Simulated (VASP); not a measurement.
Input of a VASP 6.6.1 run:

File INCAR:

```
SYSTEM = Sr
ALGO = Normal
EDIFF = 1E-7
ENCUT = 520
GGA = PE
ISIF = 2
ISMEAR = -1
LASPH = .True.
LCHARG = .True.
LELF = .True.
LREAL = .False.
LVHAR = .True.
LWAVE = .False.
NBANDS = 11
NELM = 100
PREC = Accurate
SIGMA = 0.05
```

File KPOINTS:

```
k-points
0
Gamma
  13 13 13
  0 0 0
```

File POSCAR:

```
Sr
1.0
    3.9272532927      0.0000000000      0.0000000000
    0.0000000000      3.9272532927      0.0000000000
    0.0000000000      0.0000000000      3.9272532927
Sr
1
Direct
    0.0000000000      0.0000000000      0.0000000000
```

Potentials or basis: VASP PAW PBE potentials, release 64 (Sr_sv).

Run with:

```bash
$ cat potpaw_PBE.64/Sr_sv/POTCAR > POTCAR
$ mpirun -np 1 vasp_std > vasp.out
```

Task: Estimate the pressure.

Result: -0.4 GPa.

Task: Predict the band gap on the k mesh.

Result: Zero (bands 5 and 6 overlap by 0.67 eV).

A run of the PBE single point behind this took 31 s of wall time on one MPI rank of AMD EPYC 7R13 (Zen 3). The host was shared with other jobs.
